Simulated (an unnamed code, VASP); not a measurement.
**Ni: VASP beside the unnamed code**

INCAR

```
SYSTEM = Ni
ALGO = Normal
EDIFF = 1E-7
ENCUT = 520
ISIF = 2
ISMEAR = -1
ISPIN = 2
LASPH = .True.
LCHARG = .False.
LMAXMIX = 4
LORBIT = 11
LREAL = .False.
LWAVE = .False.
MAGMOM = 0.355
NBANDS = 15
NELM = 150
PREC = Accurate
SIGMA = 0.05
```

Contents of KPOINTS:

```
k-points
0
Gamma
  18 18 18
  0 0 0
```

The input POSCAR:

```
Ni
1.0
   -1.3045674437      1.3045674437      1.3045674437
    1.3045674437     -1.3045674437      1.3045674437
    1.3045674437      1.3045674437     -1.3045674437
Ni
1
Direct
    0.0000000000      0.0000000000      0.0000000000
```

Input for the unnamed code:

```yaml
crystal:
  lattice:
    - [-1.3045674437, 1.3045674437, 1.3045674437]
    - [1.3045674437, -1.3045674437, 1.3045674437]
    - [1.3045674437, 1.3045674437, -1.3045674437]
  atoms:
    - { symbol: Ni, position: [0.0, 0.0, 0.0], spin: 0.355 }
hamiltonian:
  xc: lda
  pseudopotentials:
    kind: paw
    paw:
      Ni: "pseudopotentials/Ni.paw"
basis:
  ecutwfc: 420
  fft_grid_basis: typed
kpoints:
  mp_grid: { grid: [18, 18, 18], shift: [0, 0, 0] }
magnetization:
  spin_polarized: true
scf:
  occupations: { method: fermi_dirac, width: 0.05 }
  lower_state_search: "off"
output:
  stress: true
```

Alike in both runs: task single point; functional LDA; k mesh 18 × 18 × 18; occupations fermi-dirac, width 0.05 eV; collinear spin.

|  | VASP | unnamed code |
| --- | --- | --- |
| version | VASP 6.6.1 | unnamed code |
| potentials or method | VASP PAW LDA potentials, release 64 (Ni), cutoff 520 eV | plane waves (420 eV) with PAW, scalar-relativistic |
| valence electrons in the cell | 10 | 18 |

```tsv
	VASP	unnamed code	unnamed code less VASP
net moment per atom (μB)	0.00	0.00	0.000
```

LDA's correlation is that of Perdew and Zunger in VASP and of Perdew and Wang (1992) in the unnamed code. VASP's potentials hold 10 valence electrons a cell and the unnamed code's 18, so a difference there can come from the potentials and not from the codes. The unnamed code's warnings: seeded moment not kept.

Run times:

- unnamed code: 2 s of wall time on 2 threads of an AMD EPYC 9R45 (Zen 5).

Each run was timed once on a host shared with other jobs, which can slow it. A time includes anything else that the run computed. The unnamed code was a development build.
